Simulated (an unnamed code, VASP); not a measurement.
# Two plane-wave programs on Li2Sc

INCAR

```
PREC = Accurate
ENCUT = 600
EDIFF = 1E-6
ISMEAR = 0
SIGMA = 0.1
LREAL = False
LASPH = True
NELM = 100
ALGO = Fast
ISIF = 3
LWAVE = False
LCHARG = False
GGA = PE
IBRION = 2
NSW = 90
EDIFFG = -0.04
```

File KPOINTS:

```
regular mesh
0
Gamma
  6 2 4
```

The input POSCAR:

```
Li2Sc
1.0
    3.0239282721      0.0000000000      0.0000000000
    0.0000000000      8.1398923293      0.0000000000
    0.0000000000      0.0000000000      5.4894910184
Li Sc
4 2
Direct
    0.1753306156      0.1659972013      0.0000000000
    0.8246693844      0.8340027987      0.0000000000
    0.8246693844      0.1659972013      0.5000000000
    0.1753306156      0.8340027987      0.5000000000
    0.5000000000      0.5000000000      0.0000000000
    0.5000000000      0.5000000000      0.5000000000
```

Input for the unnamed code:

```yaml
crystal:
  lattice:
    - [3.0239282721, 0.0, 0.0]
    - [0.0, 8.1398923293, 0.0]
    - [0.0, 0.0, 5.4894910184]
  atoms:
    - { symbol: Li, position: [0.1753306156, 0.1659972013, 0.0] }
    - { symbol: Li, position: [0.8246693844, 0.8340027987, 0.0] }
    - { symbol: Li, position: [0.8246693844, 0.1659972013, 0.5] }
    - { symbol: Li, position: [0.1753306156, 0.8340027987, 0.5] }
    - { symbol: Sc, position: [0.5, 0.5, 0.0] }
    - { symbol: Sc, position: [0.5, 0.5, 0.5] }
basis:
  ecutwfc: 420
kpoints:
  mp_grid: { grid: [6, 2, 4] }
hamiltonian:
  xc: pbe
scf:
  occupations: { method: gaussian, width: 0.1 }
  lower_state_search: "off"
output:
  forces: true
  stress: true
  eigenvalues: true
relax:
  adjacent_minimum: "off"
  f_tol: 0.04
  max_steps: 70
  cell: { stress_tol: 0.4 }
```

Alike in both runs: task relaxation of cell and atoms; functional PBE; k mesh 6 × 2 × 4; occupations gaussian, width 0.1 eV; no spin polarisation.

```csv
,VASP,unnamed code
version,VASP 6.6.1,unnamed code
potentials or method,"VASP PAW PBE potentials, release 64 (Li_sv, Sc_sv)","scalar-relativistic, plane waves, PAW"
plane-wave cutoff (eV),600,420
valence electrons in the cell,34,34
```

|  | VASP | unnamed code | unnamed code less VASP |
| --- | --- | --- | --- |
| gap on the k mesh at the Fermi level, each at its own relaxed structure (eV) | none | none | - |
| relaxed volume (Å³/atom) | 22.59 | 22.68 | +0.090 |
| relaxed length of the cell vector where the two differ most in proportion (Å) | 8.213 | 8.233 | +0.0199 |

A gap of «none» marks a metal or a gap that the smearing closes.

The k mesh is coarse, so the values compare programs but aren't converged. Noted on VASP's run: the cutoff is under 1.25 times that of the potentials, so the pressure is a little rough.

Time and hardware:

|  | unnamed code | VASP |
| --- | --- | --- |
| wall time | 12 s | not given |
| run on | 1 thread | 1 core |
| processor | Arm Neoverse V2 | AMD EPYC 9R45 (Zen 5) |
| launch command | `dft run input.yaml --threads 1 --pin off --max-ram 2560MiB --backend cpu --events-out ev --progress --plain --runs-dir out` | `mpirun -np 1 vasp_std > vasp.out` |

Each time is that of a single run on a host shared with other jobs, which can slow it. The unnamed code's time covers its whole relaxation, of 3 steps. The unnamed code was a development build.
